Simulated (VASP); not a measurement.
# Si2C in VASP: single point with PBE+D3(BJ)

Aim: the single point of Si2C with PBE+D3(BJ).

Everything below comes from runs of VASP 6.6.1. Logs are shortened: lines on timing, memory, paths and dates and some standing lists are left out, and cuts for length are marked.

### 1 The cell of the first run

The cell holds a slab with vacuum, 3 atoms: a = 3.848 Å, b = 3.848 Å, c = 15.971 Å, α = 90.00°, β = 90.00°, γ = 120.00°.

### 2 Single point, PBE+D3(BJ), collinear spin

File INCAR:

```
SYSTEM = Si2C
PREC = Accurate
ENCUT = 520
EDIFF = 1E-6
ISMEAR = 0
SIGMA = 0.1
LREAL = .False.
LASPH = .True.
NELM = 200
ALGO = Normal
ISIF = 2
LWAVE = .False.
LCHARG = .True.
ISPIN = 2
MAGMOM = 0.2 0.2 0.2
LORBIT = 11
LDIPOL = .True.
IDIPOL = 3
DIPOL = 0.5 0.5 0.297
GGA = PE
IVDW = 12
LELF = .True.
LVHAR = .True.
LVACPOTAV = .True.
NBANDS = 17
GGA_COMPAT = .False.
NELMDL = -8
```

File KPOINTS:

```
Automatic mesh
0
Gamma
  9 9 1
  0 0 0
```

File POSCAR:

```
Si2C
1.0
    3.8475254770      0.0000000000      0.0000000000
   -1.9237627385      3.3320548047      0.0000000000
    0.0000000000      0.0000000000     15.9707979058
Si C
2 1
Direct
    0.3333333333      0.6666666667      0.2799357886
    0.6666666666      0.3333333333      0.2504571170
    0.5000000000      1.0000000000      0.3615623750
```

Potentials or basis: VASP PAW PBE potentials, release 64 (Si, C).

Command:

```
$ cat potpaw_PBE.64/Si/POTCAR potpaw_PBE.64/C/POTCAR > POTCAR
$ mpirun -np 1 vasp_std > vasp.out
```

OUTCAR:

```text
SYSTEM = Si2C
   PREC = Accurate
   ENCUT = 520
   EDIFF = 1E-6
   ISMEAR = 0
   LREAL = .False.
   LASPH = .True.
   NELM = 200
   ISIF = 2
   ISPIN = 2
   LORBIT = 11
   GGA = PE
   IVDW = 12
   NELMDL = -8
 IVDW          = 12

 ion  position               nearest neighbor table
   1  0.333  0.667  0.280-   3 1.71   2 2.27   2 2.27   2 2.27
   2  0.667  0.333  0.250-   3 2.09   1 2.27   1 2.27   1 2.27
   3  0.500  0.000  0.362-   1 1.71   2 2.09

  LATTYP: Found a hexagonal cell.
 ALAT       =     3.8475254770
 C/A-ratio  =     4.1509271352

  Lattice vectors:

 A1 = (   3.8475254770,   0.0000000000,   0.0000000000)
 A2 = (  -1.9237627385,   3.3320548047,   0.0000000000)
 A3 = (   0.0000000000,   0.0000000000,  15.9707979058)

Analysis of symmetry for initial positions (statically):
=====================================================================
 Subroutine PRICEL returns:
 Original cell was already a primitive cell.

 Routine SETGRP: Setting up the symmetry group for a
 hexagonal supercell.

 Subroutine GETGRP returns: Found  2 space group operations
 (whereof  2 operations were pure point group operations)
 out of a pool of 24 trial point group operations.

The static configuration has the point symmetry C_1h.

Analysis of symmetry for dynamics (positions and initial velocities):
=====================================================================
 Subroutine PRICEL returns:
 Original cell was already a primitive cell.

 Routine SETGRP: Setting up the symmetry group for a
 hexagonal supercell.

 Subroutine GETGRP returns: Found  2 space group operations
 (whereof  2 operations were pure point group operations)
 out of a pool of 24 trial point group operations.

The dynamic configuration has the point symmetry C_1h.

Analysis of structural, dynamic, and magnetic symmetry:
=====================================================================
 Subroutine PRICEL returns:
 Original cell was already a primitive cell.

 Routine SETGRP: Setting up the symmetry group for a
 hexagonal supercell.

 Subroutine GETGRP returns: Found  2 space group operations
 (whereof  2 operations were pure point group operations)
 out of a pool of 24 trial point group operations.

The overall configuration has the point symmetry C_1h.

 Subroutine INISYM returns: Found  2 space group operations
 (whereof  2 operations are pure point group operations),
 and found     1 'primitive' translations

----------------------------------------------------------------------------------------

                                     Primitive cell

  volume of cell :     204.7483

  direct lattice vectors                    reciprocal lattice vectors
     3.847525477  0.000000000  0.000000000     0.259907311  0.150057556  0.000000000
    -1.923762739  3.332054805  0.000000000     0.000000000  0.300115112  0.000000000
     0.000000000  0.000000000 15.970797906     0.000000000  0.000000000  0.062614279

  length of vectors
     3.847525477  3.847525477 15.970797906     0.300115112  0.300115112  0.062614279

  position of ions in fractional coordinates (direct lattice)
     0.333333333  0.666666667  0.279935789
     0.666666667  0.333333333  0.250457117
     0.500000000  0.000000000  0.361562375

  ion indices of the primitive-cell ions
   primitive index   ion index
                 1           1
                 2           2
                 3           3

----------------------------------------------------------------------------------------

 KPOINTS: Automatic mesh

Automatic generation of k-mesh.
 Grid dimensions read from file:
 generate k-points for:    9    9    1

 Generating k-lattice:

  Cartesian coordinates                     Fractional coordinates (reciprocal lattice)
     0.028878590  0.016673062  0.000000000     0.111111111 -0.000000000  0.000000000
     0.000000000  0.033346124  0.000000000     0.000000000  0.111111111  0.000000000
     0.000000000  0.000000000  0.062614279     0.000000000  0.000000000  1.000000000

  Length of vectors
     0.033346124  0.033346124  0.062614279

  Shift w.r.t. Gamma in fractional coordinates (k-lattice)
     0.000000000  0.000000000  0.000000000

 Subroutine IBZKPT returns following result:
 ===========================================

 Found     25 irreducible k-points:

 Following reciprocal coordinates:
            Coordinates               Weight
  0.000000  0.000000  0.000000      1.000000
  0.111111  0.000000  0.000000      4.000000
  0.000000  0.111111  0.000000      2.000000
  0.222222 -0.000000  0.000000      4.000000
  0.000000  0.222222  0.000000      2.000000
  0.333333  0.000000  0.000000      4.000000
[... 16 lines left out ...]
 -0.222222 -0.444444  0.000000      4.000000
  0.444444  0.333333  0.000000      4.000000
   k-points           NKPTS =     25   k-points in BZ     NKDIM =     25   number of bands    NBANDS=     17
   number of dos      NEDOS =    301   number of ions     NIONS =      3
   total plane-waves  NPLWV = 108000
   dimension x,y,z NGX =    30 NGY =   30 NGZ =  120
   dimension x,y,z NGXF=    60 NGYF=   60 NGZF=  240
   ions per type =               2   1
   NGX,Y,Z   is equivalent  to a cutoff of  12.96, 12.96, 12.49 a.u.
   NGXF,Y,Z  is equivalent  to a cutoff of  25.93, 25.93, 24.98 a.u.
 SYSTEM =  Si2C
   PREC   = accura    normal or accurate (medium, high low for compatibility)
   ISTART =      0    job   : 0-new  1-cont  2-samecut
   ICHARG =      2    charge: 1-file 2-atom 10-const
   ISPIN  =      2    spin polarized calculation?
   LNONCOLLINEAR =      F non collinear calculations
   LSORBIT =      F    spin-orbit coupling
   LASPH  =      T    aspherical Exc in radial PAW
   ENCUT  =  520.0 eV  38.22 Ry    6.18 a.u.   7.15  7.15 29.70*2*pi/ulx,y,z
   NELM   =    200;   NELMIN=  2; NELMDL= -8     # of ELM steps
   EDIFF  = 0.1E-05   stopping-criterion for ELM
   LREAL  =      F    real-space projection
   EDIFFG = 0.1E-04   stopping-criterion for IOM
   NSW    =      0    number of steps for IOM
   IBRION =     -1    ionic relax: 0-MD 1-quasi-New 2-CG
   NFREE  =      0    steps in history (QN), initial steepest desc. (CG)
   ISIF   =      2    stress and relaxation
   ISYM   =      2    0-nonsym 1-usesym 2-fastsym
   POTIM  = 0.5000    time-step for ionic-motion
   TEBEG  =    0.0;   TEEND  =   0.0 temperature during run
   PSTRESS=    0.0 pullay stress
   NELECT =      12.0000    total number of electrons
   NUPDOWN=      -1.0000    fix difference up-down
   EMIN   =  10.00;   EMAX   =-10.00  energy-range for DOS
   EFERMI =   0.00;   METHOD = LEGACY
   ISMEAR =     0;   SIGMA  =   0.10  broadening in eV -4-tet -1-fermi 0-gaus
   EFERMI_NEDOS =   21; number of points for ismear=-14 and -15
   IALGO  =     38    algorithm
   IMIX   =      4    mixing-type and parameters
     AMIX     =   0.40;   BMIX     =  1.00
     AMIX_MAG =   1.60;   BMIX_MAG =  1.00
  volume/ion in A,a.u.               =      68.25       460.57
  Fermi-wavevector in a.u.,A,eV,Ry     =   0.635909  1.201694  5.501932  0.404381
  Thomas-Fermi vector in A             =   1.700401
   LORBIT       =     11    0 simple, 1 ext, 2 COOP (PROOUT), +10 PAW based schemes
   GGA     = PE    functional components
   LHFCALC =     F    Hartree Fock is set to
   AEXX    =    0.0000 exact exchange contribution
   IVDW    =    12    specifies the selected vdW correction
   LEPSILON=     F    determine dielectric tensor
   LRPA    =     F    only Hartree local field effects (RPA)
 spin polarized calculation
 Gauss-broadening in eV      SIGMA  =   0.10
  energy-cutoff  :      520.00
  volume of cell :      204.75
 maximum number of plane-waves:      5534
 NGX is ok and might be reduce to    30
   NGX = 15   NGY = 15   NGZ = 59

 number of electron      12.0000000 magnetization       0.5762705

 dipolmoment           0.000000      0.000000      0.152515 electrons x Angstroem

 Free energy of the ion-electron system (eV)
  ---------------------------------------------------
  ext. energy  EPLUGINS =         0.00000000
  ---------------------------------------------------
  free energy    TOTEN  =       -14.39658314 eV

  energy without entropy =      -14.39105494  energy(sigma->0) =      -14.39381904

 E-fermi :  -3.1482     XC(G=0):  -3.1491

 val. band max:       -3.1794539332   @ k =   0.1111   0.0000   0.0000
 cond. band min:      -3.0699756067   @ k =  -0.4444   0.3333   0.0000
 fundamental gap:      0.1094783264
 Fermi energy:        -3.1481577623

 spin component 1

 k-point     1 :       0.0000    0.0000    0.0000
  band No.  band energies     occupation
      1     -16.2146      1.00000
      2     -11.0073      1.00000
      3      -5.6925      1.00000
      4      -5.0327      1.00000
      5      -4.4429      1.00000
      6      -4.2985      1.00000
[... 9 lines left out ...]
     16       5.4310      0.00000
     17       5.5742      0.00000
[... 443 lines left out ...]
      1     -15.0612      1.00000
      2     -10.5002      1.00000
      3      -9.5363      1.00000
      4      -7.2655      1.00000
      5      -4.8690      1.00000
      6      -4.0402      1.00000
[... 9 lines left out ...]
     16       6.0860      0.00000
     17       6.5909      0.00000

 [... further k-points ...]

 spin component 2

 k-point     1 :       0.0000    0.0000    0.0000
  band No.  band energies     occupation
      1     -16.0403      1.00000
      2     -10.7474      1.00000
      3      -5.3819      1.00000
      4      -4.7551      1.00000
      5      -4.2575      1.00000
      6      -3.9081      1.00000
[... 9 lines left out ...]
     16       5.4943      0.00000
     17       5.6285      0.00000
[... 443 lines left out ...]
      1     -14.8250      1.00000
      2     -10.4215      1.00000
      3      -9.3634      1.00000
      4      -7.0050      1.00000
      5      -4.6857      1.00000
      6      -3.4842      1.00000
[... 9 lines left out ...]
     16       6.1669      0.00000
     17       6.7297      0.00000

 [... further k-points ...]

------------------------ aborting loop because EDIFF is reached ----------------------------------------

 Edisp (eV)   -0.42300

 E8    (eV) :    -0.1757

  FORCE on cell =-STRESS in cart. coord.  units (eV):
  Direction    XX          YY          ZZ          XY          YZ          ZX
  --------------------------------------------------------------------------------------
  -------------------------------------------------------------------------------------
  Total       1.49043     5.70178    -0.42925     0.00000     3.50024     0.00000
  in kB      11.66280    44.61702    -3.35893     0.00000    27.38979     0.00000
  external pressure =       17.64 kB  Pullay stress =        0.00 kB

 VOLUME and BASIS-vectors are now :
 -----------------------------------------------------------------------------
  energy-cutoff  :      520.00
  volume of cell :      204.75
      direct lattice vectors                 reciprocal lattice vectors
     3.847525477  0.000000000  0.000000000     0.259907311  0.150057556  0.000000000
    -1.923762739  3.332054805  0.000000000     0.000000000  0.300115112  0.000000000
     0.000000000  0.000000000 15.970797906     0.000000000  0.000000000  0.062614279

 POSITION                                       TOTAL-FORCE (eV/Angst)
 -----------------------------------------------------------------------------------
     -0.00000      2.22137      4.47080         0.000000     -2.256845     -0.980087
      1.92376      1.11068      4.00000         0.000000     -0.314606      0.959813
      1.92376      0.00000      5.77444         0.000000      2.571451      0.020274
 -----------------------------------------------------------------------------------
    total drift:                                0.000000      0.000030     -0.000005

  FREE ENERGIE OF THE ION-ELECTRON SYSTEM (eV)
  ---------------------------------------------------
  free  energy   TOTEN  =       -14.8195830315 eV

  energy  without entropy=      -14.8140548343  energy(sigma->0) =      -14.81681893

 vacuum level on the upper side and lower side of the slab         3.655         1.503

 total charge

# of ion       s       p       d       tot
------------------------------------------
    1        0.785   1.006   0.000   1.790
    2        0.787   0.907   0.000   1.695
    3        0.972   1.267   0.000   2.239
--------------------------------------------------
tot          2.544   3.180   0.000   5.724

 magnetization (x)

# of ion       s       p       d       tot
------------------------------------------
    1       -0.001   0.024   0.000   0.023
    2        0.004   0.046   0.000   0.049
    3        0.025   0.184   0.000   0.209
--------------------------------------------------
tot          0.028   0.253   0.000   0.281
```

Run time: 6.1 min. Hardware: 1 thread of Oxide Virtual Turin-like, shared host; peak memory 0.44 GiB.

What came out:

```
Free energy                                           : -14.8196 eV
Largest force                                         : 2.572 eV/Å
Net moment                                            : 0.58 μB per cell
Site moments                                          : Si +0.02, +0.05; C +0.21 μB
Valence electrons inside the program's atomic spheres : Si 1.79, 1.70; C 2.24
Dispersion energy per atom                            : -0.141 eV
```

Forces in eV/Å, atoms in the order of the input:
```
Si   0.000 -2.257 -0.980
Si   0.000 -0.315  0.960
C    0.000  2.571  0.020
```

Caveat: a moment this small can come from the mesh or the smearing.
